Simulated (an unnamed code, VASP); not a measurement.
**Two plane-wave programs on TiC**

```
Ti C
1.0
     4.25534    0.00000    0.00000
     0.00000    4.25534    0.00000
     0.00000    0.00000    4.25534
Ti C
3 3
Direct
  0.50000 0.50000 0.00000
  0.00000 0.50000 0.50000
  0.50000 0.00000 0.50000
  0.00000 0.50000 0.00000
  0.50000 0.00000 0.00000
  0.00000 0.00000 0.50000
```

Alike in both runs: functional PBE; k mesh 10 × 10 × 10; occupations gaussian, width 0.1 eV; no spin polarisation.

The unnamed code relaxed the structure, and its values are those at the end. VASP's run is a single point on that final structure, the one shown.

|  | VASP | unnamed code |
| --- | --- | --- |
| version | VASP 6.6.1 | unnamed code |
| potentials or method | VASP PAW PBE potentials, release 64 (Ti_sv, C) | scalar-relativistic, plane waves, PAW |
| plane-wave cutoff (eV) | 520 | 420 |
| valence electrons in the cell | 48 | 48 |

```tsv
	VASP	unnamed code	unnamed code less VASP
gap on the k mesh at the Fermi level (eV)	none	none	-
pressure (GPa)	0.0	0.0	-0.01
```

A gap of «none» marks a metal or a gap that the smearing closes. The functional is the same, so the differences come from potentials, cutoffs and numerics.

Cost of the runs:

- unnamed code: 28 s of wall time on 1 thread of an Arm Neoverse V2, started by `dft run input.yaml --threads 1 --pin off --max-ram 2560MiB --backend cpu --events-out ev --progress --plain --runs-dir out`.

Each run was timed once on a host shared with other jobs, which can slow it. The unnamed code's time covers its whole relaxation, of 3 steps. The unnamed code was a development build. These times show the scale of the cost.
